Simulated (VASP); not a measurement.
Here is a VASP 6.6.1 calculation.

The input INCAR:

```
SYSTEM = B16P16H
ALGO = Normal
EDIFF = 1E-6
ENCUT = 420
GGA = PE
GGA_COMPAT = .FALSE.
ISIF = 2
ISMEAR = 0
LASPH = .TRUE.
LCHARG = .FALSE.
LREAL = Auto
LWAVE = .FALSE.
NBANDS = 86
NELECT = 130.0
NELM = 120
PREC = Accurate
SIGMA = 0.01
```

File KPOINTS:

```
Automatic mesh
0
Gamma
  1 1 1
  0.25 0.25 0.25
```

File POSCAR:

```
B16P16H
1.0
   -4.5480984036      4.5480984036     -4.5480984036
    4.5480984036      4.5480984036      4.5480984036
    4.5480984036     -4.5480984036     -4.5480984036
B P H
16 16 1
Direct
    0.0016244143      0.0014253907     -0.0003820021
   -0.0012211708      0.2486225042      0.7495417367
   -0.0012574032      0.4985773258      0.4995494494
    0.0017433867      0.7486710994      0.2524676838
    0.2488232260     -0.0014723890      0.7495526545
    0.2500252001      0.2497947384      0.5007044248
    0.2488842185      0.4985696857      0.2495550282
    0.2480274734      0.7488109186     -0.0002805514
    0.4987533992     -0.0014812424      0.4995852219
    0.4988210457      0.2485982258      0.2495544953
    0.4959732320      0.4957478013     -0.0003458636
    0.4960875877      0.7487476251      0.7468155614
    0.7489313964      0.0015113464      0.2524489444
    0.7490132953      0.2478259297     -0.0002925515
    0.7489438661      0.4957834484      0.7467687150
    0.7490209243      0.7487905848      0.4987058705
   -0.0012870977     -0.0015079043      0.7489387177
   -0.0003425965      0.2491766958      0.5001043043
   -0.0012127070      0.4980157716      0.2494677756
   -0.0077725276      0.7486552021     -0.0004153334
    0.2493608804     -0.0005921713      0.5001013963
    0.2493882025      0.2491124552      0.2503569197
    0.2483498451      0.4987747834     -0.0004080611
    0.2483539316      0.7486082802      0.7496996083
    0.4982851140     -0.0014776560      0.2495228304
    0.4990085994      0.2480872948     -0.0004027610
    0.5058774143      0.5056265323      0.7565854234
    0.4990444749      0.7486278977      0.4990990603
    0.7489056647     -0.0079000771     -0.0003742660
    0.7488394616      0.2480921582      0.7496933413
    0.7488610743      0.4988170480      0.4990986709
    0.7489048086      0.7486387336      0.2428472355
    0.7485024689      0.7485752190      0.9993241219
```

Potentials or basis: VASP PAW PBE potentials, release 64 (B, P, H).

Launch:

```console
$ cat potpaw_PBE.64/B/POTCAR potpaw_PBE.64/P/POTCAR potpaw_PBE.64/H/POTCAR > POTCAR
$ mpirun -np 1 vasp_std > vasp.out
```

Question: What does it give for the largest force?

Answer: 0.025 eV/Å.

Forces in eV/Å, atoms in the order of the input:
```
B   -0.001  0.002 -0.001
B   -0.005  0.008 -0.009
B   -0.005  0.010 -0.010
B   -0.004  0.005  0.015
B    0.007  0.011  0.004
B    0.001 -0.004 -0.002
B    0.007  0.000 -0.004
B   -0.013 -0.009  0.003
B    0.003  0.012  0.001
B    0.006  0.001 -0.007
B   -0.004  0.016 -0.001
B   -0.003  0.000 -0.004
B   -0.009  0.001 -0.001
B   -0.006 -0.006  0.010
B    0.011  0.002  0.002
B   -0.007 -0.012  0.007
P    0.007  0.002 -0.007
P    0.008 -0.008  0.006
P    0.006 -0.001 -0.001
P    0.013 -0.013  0.004
P   -0.004 -0.007 -0.009
P   -0.007  0.007  0.011
P    0.004  0.001  0.005
P    0.003 -0.006 -0.002
P    0.002  0.001  0.000
P   -0.001  0.002  0.001
P    0.009  0.004 -0.005
P   -0.003 -0.001  0.000
P   -0.011 -0.019 -0.013
P    0.004 -0.005 -0.001
P   -0.001  0.000  0.004
P   -0.004  0.007  0.011
H   -0.003 -0.002 -0.010
```

Caveat: the k points lie up to 0.98 Å⁻¹ apart, too coarse for converged energies, forces and pressures; the cell carries a net charge on a neutralising background, which shifts energy and pressure.

Run time: the PBE single point behind this (33 atoms in its input) took 71 s (wall time) on one MPI rank of Intel Xeon (Emerald Rapids). The host was shared with other jobs.
